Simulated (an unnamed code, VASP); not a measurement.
Two plane-wave programs on K

```
K
1.0
    10.46000    0.00000    0.00000
     0.00000   10.46000    0.00000
     0.00000    0.00000   10.46000
K
17
Direct
  0.00300 0.00117 0.00485
  0.49407 0.00865 0.02219
  0.00835 0.43427 0.05778
  0.00293 0.99843 0.49304
  0.27915 0.24483 0.25395
  0.50845 0.50889 0.99081
  0.49373 0.00562 0.47264
  0.72915 0.24003 0.25362
  0.00772 0.45378 0.45428
  0.24667 0.73869 0.24469
  0.25739 0.25177 0.74818
  0.50849 0.51079 0.50522
  0.75974 0.74170 0.24472
  0.74577 0.24721 0.74810
  0.29150 0.79059 0.74535
  0.68929 0.82187 0.74471
  0.97288 0.62323 0.76675
```

Alike in both runs: functional PBE; k mesh 1 × 1 × 1; occupations fermi-dirac, width 0.05 eV; no spin polarisation.

The unnamed code relaxed the structure, and its values are those at the end. VASP's run is a single point on that final structure, the one shown.

|  | VASP | unnamed code |
| --- | --- | --- |
| version | VASP 6.6.1 | unnamed code |
| potentials or method | VASP PAW PBE potentials, release 64 (K_sv), cutoff 520 eV | scalar-relativistic, plane waves, PAW |
| valence electrons in the cell | 153 | 153 |

|  | VASP | unnamed code | unnamed code less VASP |
| --- | --- | --- | --- |
| rms of the force components (eV/Å) | 0.006 | 0.006 | -0.0001 |

Time and hardware:

|  | unnamed code | VASP |
| --- | --- | --- |
| wall time | 33 s | not given |
| run on | 2 threads | 1 core |
| processor | Arm Neoverse V2 | Intel Xeon 6975P-C (Granite Rapids) |
| launch command | `dft run input.yaml --threads 2 --pin off --max-ram 5120MiB --backend cpu --events-out ev --progress --plain --runs-dir out` | `mpirun -np 1 vasp_gam > vasp.out` |

Each run was timed once on a shared host, so it is rough. The unnamed code's time covers its whole relaxation, of 12 steps. The unnamed code was a development build. These times show the scale of the cost.
